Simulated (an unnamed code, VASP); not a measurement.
# ZrS2: VASP beside the unnamed code

```xyz
3
Lattice="3.6300 0.0544 0.0544 -1.7678 3.1164 0.0199 0.0877 0.0877 5.8500" Properties=species:S:1:pos:R:3 pbc="T T T"
Zr    0.0000    0.0000    0.0000
S     0.0533    2.1176    1.4893
S     1.8966    1.1410    4.4351
```

Change from the starting cell: equal xy, yz and zx shear strains of +3 %, crystal datasets.

Alike in both runs: task electric field gradients; functional PBE; k mesh 10 × 10 × 5; occupations fermi-dirac, width 0.01 eV; no spin polarisation.

```csv
,VASP,unnamed code
version,VASP 6.6.1,unnamed code
potentials or method,"VASP PAW PBE potentials, release 64 (Zr_sv, S), cutoff 400 eV","all-electron PAW with datasets made for the crystal, scalar-relativistic"
```

VASP gave:

| Item | Value |
| --- | --- |
| gap on the k mesh at the Fermi level (eV) | 0.68 |
| pressure (GPa) | 3.1 |
| traceless stress, the component that is largest in VASP (GPa) | -2.32 |
| rms of the force components (eV/Å) | 0.185 |
| size of Vzz on the site where it differs most (V/Å²) | 34.5 |

Estimate the unnamed code's values.

gap on the k mesh at the Fermi level (eV): 0.67; pressure (GPa): 3.2; traceless stress, the component that is largest in VASP (GPa): -2.32; rms of the force components (eV/Å): 0.183; size of Vzz on the site where it differs most (V/Å²): 34.5.

Atom by atom the forces differ by 0.003 eV/Å (rms over components). The unnamed code ran all-electron here, and VASP with PAW potentials.

Time and hardware:

- unnamed code: 45 s of wall time on 1 thread of an Arm Neoverse V1, started by `dft run input.yaml --threads 1 --pin off --max-ram 4096MiB --backend cpu --events-out ev --progress --plain --runs-dir out`.

Each time is that of a single run on a host shared with other jobs, which can slow it. A time includes anything else that the run computed. The unnamed code was a development build. These times show the scale of the cost.
